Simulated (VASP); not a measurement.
Write the native input for VASP 6.6.1 that does the following.

- Task: single point
- Functional: PBE
- Potentials or basis: VASP PAW PBE potentials, release 64 (Ti_sv, Sn_d, O)
- Cutoff: 520 eV
- k mesh: 6 × 6 × 4
- Occupations: gaussian, width 0.02 eV
- Spin: no spin polarisation
- Dipole correction: no
- Further INCAR settings: ALGO = Normal; EDIFF = 1e-07; NBANDS = 63

The structure of TiSn3O8 lies in POSCAR:

```
TiSn3O8
1.0
    3.3756099922     -3.3811450153      0.0000000000
    3.3756099922      3.3811450153      0.0000000000
    0.0000000000      0.0000000000      6.3606843753
Ti Sn O
1 3 8
Direct
    0.5000000000      0.5000000000      0.0000000000
    0.5000000000      0.5000000000      0.5000000000
    0.0000000000      0.0000000000      0.7546795806
    0.0000000000      0.0000000000      0.2453204194
    0.2030526907      0.2030526907      0.0000000000
    0.1937833285      0.1937833285      0.5000000000
    0.7969473093      0.7969473093      0.0000000000
    0.8062166715      0.8062166715      0.5000000000
    0.6896270284      0.3103729716      0.7616384517
    0.6896270284      0.3103729716      0.2383615483
    0.3103729716      0.6896270284      0.7616384517
    0.3103729716      0.6896270284      0.2383615483
```

These files were run (other wordings do the same):

INCAR

```
ALGO = Normal ; EDIFF = 1E-7
ENCUT = 520 ; GGA = PE
ISIF = 2 ; ISMEAR = 0
LASPH = T ; LCHARG = F
LREAL = F ; LWAVE = F
NBANDS = 63 ; NELM = 100
PREC = Accurate ; SIGMA = 0.02
```

KPOINTS

```
k-points
0
Gamma
  6 6 4
```

Potentials or basis: VASP PAW PBE potentials, release 64 (Ti_sv, Sn_d, O).

Command:

```console
$ cat potpaw_PBE.64/Ti_sv/POTCAR potpaw_PBE.64/Sn_d/POTCAR potpaw_PBE.64/O/POTCAR > POTCAR
$ mpirun -np 1 vasp_std > vasp.out
```

Results of the run:

- Pressure: 0.6 GPa
- Largest force: 0.034 eV/Å
- Band gap on the k mesh: 1.73 eV (least direct gap 1.85 eV)

Caveat: spin-orbit coupling is left out, which moves the levels of the heavy elements.

Run time: 6.2 min on 1 thread of Oxide Virtual Turin-like Processor, on a shared host, peak memory 0.38 GiB.
